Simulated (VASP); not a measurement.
# BaZrO3 (Pm-3m) in VASP: single point with PBE

Aim: the single point of BaZrO3 with PBE.

Program: VASP 6.6.1. These are calculated values, not measurements. Logs are shortened: lines on timing, memory, paths and dates and some standing lists are left out, and cuts for length are marked.

### 1 The cell of the first run

It takes space group Pm-3m (No. 221, cubic). The conventional cell has a = 4.278 Å, b = 4.278 Å, c = 4.278 Å, α = 90.00°, β = 90.00°, γ = 90.00°. Within 4.0 Å of Ba (site symmetry m-3m) lie 12 O at 3.03 Å and 8 Zr at 3.71 Å. Within 2.8 Å of Zr (site symmetry m-3m) lie 6 O at 2.14 Å. O (site symmetry 4/mmm) has 2 Zr at 2.14 Å within 2.8 Å.

### 2 Single point, PBE

Input file INCAR:

```
  PREC = Accurate
  ENCUT = 600
  EDIFF = 1E-6
  ISMEAR = -1
  SIGMA = 0.0637
  LREAL = False
  LASPH = True
  NELM = 120
  ALGO = Normal
  ISIF = 2
  LWAVE = False
  LCHARG = False
  GGA = PE
  NBANDS = 28
  GGA_COMPAT = False
```

Input file KPOINTS:

```
Automatic mesh
0
Gamma
  4 4 4
  0.5 0.5 0.5
```

Input file POSCAR:

```
BaZrO3
1.0
    4.2783650000      0.0000000000      0.0000000000
    0.0000000000      4.2783650000      0.0000000000
    0.0000000000      0.0000000000      4.2783650000
Ba Zr O
1 1 3
Direct
    0.0000000000      0.0000000000      0.0000000000
    0.5000000000      0.5000000000      0.5000000000
    0.5000000000      0.5000000000      0.0000000000
    0.0000000000      0.5000000000      0.5000000000
    0.5000000000      0.0000000000      0.5000000000
```

Potentials or basis: VASP PAW PBE potentials, release 64 (Ba_sv, Zr_sv, O).

Command:

```bash
cat potpaw_PBE.64/Ba_sv/POTCAR potpaw_PBE.64/Zr_sv/POTCAR potpaw_PBE.64/O/POTCAR > POTCAR
mpirun -np 1 vasp_std > vasp.out
```

OUTCAR:

```text
PREC = Accurate
   ENCUT = 600
   EDIFF = 1E-6
   ISMEAR = -1
   LREAL = False
   LASPH = True
   NELM = 120
   ISIF = 2
   GGA = PE

 ion  position               nearest neighbor table
   1  0.000  0.000  0.000-   3 3.03   4 3.03   5 3.03   4 3.03   5 3.03   3 3.03   4 3.03   4 3.03
                             3 3.03   5 3.03   5 3.03   3 3.03   2 3.71   2 3.71   2 3.71   2 3.71
   2  0.500  0.500  0.500-   3 2.14   4 2.14   5 2.14   3 2.14   5 2.14   4 2.14   1 3.71   1 3.71
                             1 3.71   1 3.71   1 3.71   1 3.71   1 3.71   1 3.71
   3  0.500  0.500  0.000-   2 2.14   2 2.14   1 3.03   1 3.03   1 3.03   1 3.03
   4  0.000  0.500  0.500-   2 2.14   2 2.14   1 3.03   1 3.03   1 3.03   1 3.03
   5  0.500  0.000  0.500-   2 2.14   2 2.14   1 3.03   1 3.03   1 3.03   1 3.03

  LATTYP: Found a simple cubic cell.
 ALAT       =     4.2783650000

  Lattice vectors:

 A1 = (   4.2783650000,   0.0000000000,   0.0000000000)
 A2 = (   0.0000000000,   4.2783650000,   0.0000000000)
 A3 = (   0.0000000000,   0.0000000000,   4.2783650000)

Analysis of symmetry for initial positions (statically):
=====================================================================
 Subroutine PRICEL returns:
 Original cell was already a primitive cell.

 Routine SETGRP: Setting up the symmetry group for a
 simple cubic supercell.

 Subroutine GETGRP returns: Found 48 space group operations
 (whereof 48 operations were pure point group operations)
 out of a pool of 48 trial point group operations.

The static configuration has the point symmetry O_h .

Analysis of symmetry for dynamics (positions and initial velocities):
=====================================================================
 Subroutine PRICEL returns:
 Original cell was already a primitive cell.

 Routine SETGRP: Setting up the symmetry group for a
 simple cubic supercell.

 Subroutine GETGRP returns: Found 48 space group operations
 (whereof 48 operations were pure point group operations)
 out of a pool of 48 trial point group operations.

The dynamic configuration has the point symmetry O_h .

 Subroutine INISYM returns: Found 48 space group operations
 (whereof 48 operations are pure point group operations),
 and found     1 'primitive' translations

----------------------------------------------------------------------------------------

                                     Primitive cell

  volume of cell :      78.3129

  direct lattice vectors                    reciprocal lattice vectors
     4.278365000  0.000000000  0.000000000     0.233734148  0.000000000  0.000000000
     0.000000000  4.278365000  0.000000000     0.000000000  0.233734148  0.000000000
     0.000000000  0.000000000  4.278365000     0.000000000  0.000000000  0.233734148

  length of vectors
     4.278365000  4.278365000  4.278365000     0.233734148  0.233734148  0.233734148

  position of ions in fractional coordinates (direct lattice)
     0.000000000  0.000000000  0.000000000
     0.500000000  0.500000000  0.500000000
     0.500000000  0.500000000  0.000000000
     0.000000000  0.500000000  0.500000000
     0.500000000  0.000000000  0.500000000

  ion indices of the primitive-cell ions
   primitive index   ion index
                 1           1
                 2           2
                 3           3
                 4           4
                 5           5

----------------------------------------------------------------------------------------

 KPOINTS: Automatic mesh

Automatic generation of k-mesh.
 Grid dimensions read from file:
 generate k-points for:    4    4    4

 Generating k-lattice:

  Cartesian coordinates                     Fractional coordinates (reciprocal lattice)
     0.058433537  0.000000000  0.000000000     0.250000000  0.000000000  0.000000000
     0.000000000  0.058433537  0.000000000     0.000000000  0.250000000  0.000000000
     0.000000000  0.000000000  0.058433537     0.000000000  0.000000000  0.250000000

  Length of vectors
     0.058433537  0.058433537  0.058433537

  Shift w.r.t. Gamma in fractional coordinates (k-lattice)
     0.500000000  0.500000000  0.500000000

 Subroutine IBZKPT returns following result:
 ===========================================

 Found      4 irreducible k-points:

 Following reciprocal coordinates:
            Coordinates               Weight
  0.125000  0.125000  0.125000      8.000000
  0.375000  0.125000  0.125000     24.000000
  0.375000  0.375000  0.125000     24.000000
  0.375000  0.375000  0.375000      8.000000
   k-points           NKPTS =      4   k-points in BZ     NKDIM =      4   number of bands    NBANDS=     28
   number of dos      NEDOS =    301   number of ions     NIONS =      5
   total plane-waves  NPLWV =  46656
   dimension x,y,z NGX =    36 NGY =   36 NGZ =   36
   dimension x,y,z NGXF=    72 NGYF=   72 NGZF=   72
   ions per type =               1   1   3
   NGX,Y,Z   is equivalent  to a cutoff of  13.99, 13.99, 13.99 a.u.
   NGXF,Y,Z  is equivalent  to a cutoff of  27.98, 27.98, 27.98 a.u.
 SYSTEM =  unknown system
   PREC   = accura    normal or accurate (medium, high low for compatibility)
   ISTART =      0    job   : 0-new  1-cont  2-samecut
   ICHARG =      2    charge: 1-file 2-atom 10-const
   ISPIN  =      1    spin polarized calculation?
   LNONCOLLINEAR =      F non collinear calculations
   LSORBIT =      F    spin-orbit coupling
   LASPH  =      T    aspherical Exc in radial PAW
   ENCUT  =  600.0 eV  44.10 Ry    6.64 a.u.   8.54  8.54  8.54*2*pi/ulx,y,z
   NELM   =    120;   NELMIN=  2; NELMDL= -5     # of ELM steps
   EDIFF  = 0.1E-05   stopping-criterion for ELM
   LREAL  =      F    real-space projection
   EDIFFG = 0.1E-04   stopping-criterion for IOM
   NSW    =      0    number of steps for IOM
   IBRION =     -1    ionic relax: 0-MD 1-quasi-New 2-CG
   NFREE  =      0    steps in history (QN), initial steepest desc. (CG)
   ISIF   =      2    stress and relaxation
   ISYM   =      2    0-nonsym 1-usesym 2-fastsym
   POTIM  = 0.5000    time-step for ionic-motion
   TEBEG  =    0.0;   TEEND  =   0.0 temperature during run
   PSTRESS=    0.0 pullay stress
   NELECT =      40.0000    total number of electrons
   NUPDOWN=      -1.0000    fix difference up-down
   EMIN   =  10.00;   EMAX   =-10.00  energy-range for DOS
   EFERMI =   0.00;   METHOD = LEGACY
   ISMEAR =    -1;   SIGMA  =   0.06  broadening in eV -4-tet -1-fermi 0-gaus
   EFERMI_NEDOS =   21; number of points for ismear=-14 and -15
   IALGO  =     38    algorithm
   IMIX   =      4    mixing-type and parameters
     AMIX     =   0.40;   BMIX     =  1.00
     AMIX_MAG =   1.60;   BMIX_MAG =  1.00
  volume/ion in A,a.u.               =      15.66       105.70
  Fermi-wavevector in a.u.,A,eV,Ry     =   1.308630  2.472953 23.300160  1.712513
  Thomas-Fermi vector in A             =   2.439284
   LORBIT       =      0    0 simple, 1 ext, 2 COOP (PROOUT), +10 PAW based schemes
   GGA     = PE    functional components
   LHFCALC =     F    Hartree Fock is set to
   AEXX    =    0.0000 exact exchange contribution
   IVDW    =     0    specifies the selected vdW correction
   LEPSILON=     F    determine dielectric tensor
   LRPA    =     F    only Hartree local field effects (RPA)
 non-spin polarized calculation
  energy-cutoff  :      600.00
  volume of cell :       78.31
 maximum number of plane-waves:      2626
 NGX is ok and might be reduce to    36
   NGX = 17   NGY = 17   NGZ = 17

 number of electron      40.0000020 magnetization

 Free energy of the ion-electron system (eV)
  ---------------------------------------------------
  ext. energy  EPLUGINS =         0.00000000
  ---------------------------------------------------
  free energy    TOTEN  =       -41.71309781 eV

  energy without entropy =      -41.71309781  energy(sigma->0) =      -41.71309781

 E-fermi :   4.8068     XC(G=0): -10.4627

 val. band max:        3.2127060793   @ k =   0.3750   0.3750   0.3750
 cond. band min:       7.0120072873   @ k =   0.1250   0.1250   0.1250
 fundamental gap:      3.7993012079
 Fermi energy:         4.8068472099

 k-point     1 :       0.1250    0.1250    0.1250
  band No.  band energies     occupation
      1     -44.0349      2.00000
      2     -22.2425      2.00000
      3     -22.1459      2.00000
      4     -22.1459      2.00000
      5     -22.0375      2.00000
      6     -12.8162      2.00000
      7     -12.4974      2.00000
      8     -12.4974      2.00000
      9      -7.2885      2.00000
     10      -7.2885      2.00000
     11      -7.1714      2.00000
     12       1.3030      2.00000
     13       1.6252      2.00000
     14       1.6252      2.00000
     15       1.9283      2.00000
     16       1.9283      2.00000
     17       2.4025      2.00000
     18       2.5789      2.00000
     19       2.7738      2.00000
     20       2.7738      2.00000
     21       7.0120      0.00000
     22       7.0120      0.00000
     23       7.0322      0.00000
     24       8.6333      0.00000
     25       8.6333      0.00000
     26       9.5354      0.00000
     27      10.8626      0.00000
     28      10.8626      0.00000

 k-point     2 :       0.3750    0.1250    0.1250
  band No.  band energies     occupation
      1     -44.0333      2.00000
      2     -22.3544      2.00000
      3     -22.1492      2.00000
      4     -22.1423      2.00000
      5     -22.0210      2.00000
      6     -12.8343      2.00000
      7     -12.4777      2.00000
      8     -12.0018      2.00000
      9      -7.2872      2.00000
     10      -7.2528      2.00000
     11      -7.1414      2.00000
     12       0.1264      2.00000
     13       0.9391      2.00000
     14       1.3421      2.00000
     15       1.3920      2.00000
     16       1.5273      2.00000
     17       2.2241      2.00000
     18       2.4694      2.00000
     19       2.5179      2.00000
     20       2.5621      2.00000
     21       7.2706      0.00000
     22       8.3261      0.00000
     23       8.3914      0.00000
     24       9.6722      0.00000
     25       9.8536      0.00000
     26      10.5792      0.00000
     27      10.7787      0.00000
     28      11.0997      0.00000

 k-point     3 :       0.3750    0.3750    0.1250
  band No.  band energies     occupation
      1     -44.0317      2.00000
      2     -22.3031      2.00000
      3     -22.2720      2.00000
      4     -22.1402      2.00000
      5     -22.0558      2.00000
      6     -12.6386      2.00000
      7     -12.0594      2.00000
      8     -12.0392      2.00000
      9      -7.3779      2.00000
     10      -7.3424      2.00000
     11      -7.1817      2.00000
     12       0.0905      2.00000
     13       0.1092      2.00000
     14       0.2424      2.00000
     15       1.1648      2.00000
     16       1.1979      2.00000
     17       1.9938      2.00000
     18       2.4227      2.00000
     19       2.5676      2.00000
     20       3.1405      2.00000
     21       8.4549      0.00000
     22       8.4808      0.00000
     23       9.0031      0.00000
     24       9.9339      0.00000
     25      10.4494      0.00000
     26      11.1080      0.00000
     27      11.1280      0.00000
     28      11.8472      0.00000

 k-point     4 :       0.3750    0.3750    0.3750
  band No.  band energies     occupation
      1     -44.0301      2.00000
      2     -22.2768      2.00000
      3     -22.2675      2.00000
      4     -22.2675      2.00000
      5     -22.0607      2.00000
      6     -12.0856      2.00000
      7     -11.9834      2.00000
      8     -11.9834      2.00000
      9      -7.5614      2.00000
     10      -7.5614      2.00000
     11      -7.4233      2.00000
     12       0.1155      2.00000
     13       0.1155      2.00000
     14       0.1976      2.00000
     15       0.6559      2.00000
     16       0.9273      2.00000
     17       0.9273      2.00000
     18       3.0521      2.00000
     19       3.0521      2.00000
     20       3.2127      2.00000
     21       8.9500      0.00000
     22       9.0706      0.00000
     23       9.0706      0.00000
     24      10.0447      0.00000
     25      10.0447      0.00000
     26      10.1894      0.00000
     27      11.5917      0.00000
     28      11.5917      0.00000

------------------------ aborting loop because EDIFF is reached ----------------------------------------

  FORCE on cell =-STRESS in cart. coord.  units (eV):
  Direction    XX          YY          ZZ          XY          YZ          ZX
  --------------------------------------------------------------------------------------
  -------------------------------------------------------------------------------------
  Total       -2.1212793     -2.1212793     -2.1212793     -0.0000000     -0.0000000      0.0000000
  in kB      -43.3985222    -43.3985222    -43.3985222     -0.0000000     -0.0000000      0.0000000
  external PRESSURE =     -43.3985222 kB  Pullay stress =       0.0000000 kB

 VOLUME and BASIS-vectors are now :
 -----------------------------------------------------------------------------
  energy-cutoff  :      600.00
  volume of cell :       78.31
      direct lattice vectors                 reciprocal lattice vectors
     4.278365000  0.000000000  0.000000000     0.233734148  0.000000000  0.000000000
     0.000000000  4.278365000  0.000000000     0.000000000  0.233734148  0.000000000
     0.000000000  0.000000000  4.278365000     0.000000000  0.000000000  0.233734148

 POSITION                                       TOTAL-FORCE (eV/Angst)
 -----------------------------------------------------------------------------------
      0.00000      0.00000      0.00000         0.000000      0.000000      0.000000
      2.13918      2.13918      2.13918         0.000000      0.000000      0.000000
      2.13918      2.13918      0.00000         0.000000      0.000000      0.000000
      0.00000      2.13918      2.13918         0.000000      0.000000      0.000000
      2.13918      0.00000      2.13918         0.000000      0.000000      0.000000
 -----------------------------------------------------------------------------------
    total drift:                                0.000000      0.000000      0.000000

  FREE ENERGIE OF THE ION-ELECTRON SYSTEM (eV)
  ---------------------------------------------------
  free  energy   TOTEN  =       -41.7130978105 eV

  energy  without entropy=      -41.7130978105  energy(sigma->0) =      -41.71309781
```

Wall time 11 s (1 thread of Intel Xeon 8481C, shared host); peak memory 0.21 GiB.

What came out:

| Property | Result |
| --- | --- |
| Free energy | -41.7131 eV |
| Pressure | -4.3 GPa |
| Band gap on the k mesh | 3.80 eV (least direct gap 4.24 eV) |

Caveat: the cell stands under tension; spin-orbit coupling is left out, which moves the levels of the heavy elements; a shifted mesh leaves out Γ, where band edges can lie.
